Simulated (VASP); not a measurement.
YLuO:

```
Y Lu O
1.0
     3.55000    0.00000    0.00000
    -1.77500    3.07439    0.00000
     0.00000    0.00000   10.70000
Y Lu O
2 2 2
Direct
  0.66667 0.33333 0.38300
  0.33333 0.66667 0.61700
  0.33333 0.66667 0.13700
  0.66667 0.33333 0.86300
  0.66667 0.33333 0.08300
  0.33333 0.66667 0.91700
```

* Program: VASP 6.6.1
* Task: relaxation of cell and atoms
* Functional: PBE
* Potentials or basis: VASP PAW PBE potentials, release 64 (Y_sv, Lu, O)
* Cutoff: 600 eV
* k mesh: 5 × 5 × 2
* Occupations: gaussian, width 0.2 eV
* Spin: no spin polarisation

At the start: pressure 12.3 GPa; volume 19.46 Å³/atom.

Task: How do energy, volume and symmetry change on relaxing?

Result: Over 13 steps the energy falls by 152.3 meV/atom and the volume is 23.09 Å³/atom (+18.6 %); space group P-3m1 (No. 164, to 0.1 Å) before and after.

The path:
```tsv
step	energy change (eV)	largest force (eV/Å)	pressure (GPa)	volume (Å³)
1	0.0000	0.7756	12.28	116.78
2	-0.5218	1.3726	-4.95	143.84
3	-0.6448	1.2432	-0.73	134.67
4	-0.8141	0.4318	-0.23	136.19
5	-0.8419	0.5138	0.24	137.01
6	-0.8420	0.5365	0.31	137.07
7	-0.8732	0.4171	-0.28	138.27
8	-0.8926	0.2373	-0.94	139.93
9	-0.9056	0.1110	0.86	137.10
10	-0.9066	0.1427	0.44	137.72
11	-0.9130	0.0860	0.13	138.13
12	-0.9130	0.0859	0.12	138.11
13	-0.9141	0.0272	0.00	138.56
```

Final structure:
```cif
data_structure
_symmetry_space_group_name_H-M 'P 1'
_symmetry_Int_Tables_number 1
_cell_length_a 3.6593
_cell_length_b 3.6593
_cell_length_c 11.9478
_cell_angle_alpha 90.000
_cell_angle_beta 90.000
_cell_angle_gamma 120.000
_cell_volume 138.56
loop_
_atom_site_label
_atom_site_type_symbol
_atom_site_fract_x
_atom_site_fract_y
_atom_site_fract_z
_atom_site_occupancy
Y1 Y 0.66667 0.33333 0.37847 1
Y2 Y 0.33333 0.66667 0.62153 1
Lu1 Lu 0.33333 0.66667 0.12213 1
Lu2 Lu 0.66667 0.33333 0.87787 1
O1 O 0.66667 0.33333 0.07677 1
O2 O 0.33333 0.66667 0.92323 1
```

Caveat: the k points lie up to 0.40 Å⁻¹ apart in the final cell; the volume moved by over 15 % at a fixed basis, so the end points are rough.

Run time: the PBE cell relaxation behind this (6 atoms in its input) took 23 min (wall time) on one MPI rank of Intel Xeon Platinum 8259CL (Skylake/Cascade Lake). Command: `mpirun -np 1 vasp_std > vasp.out`. The host was shared, so the time is rough.
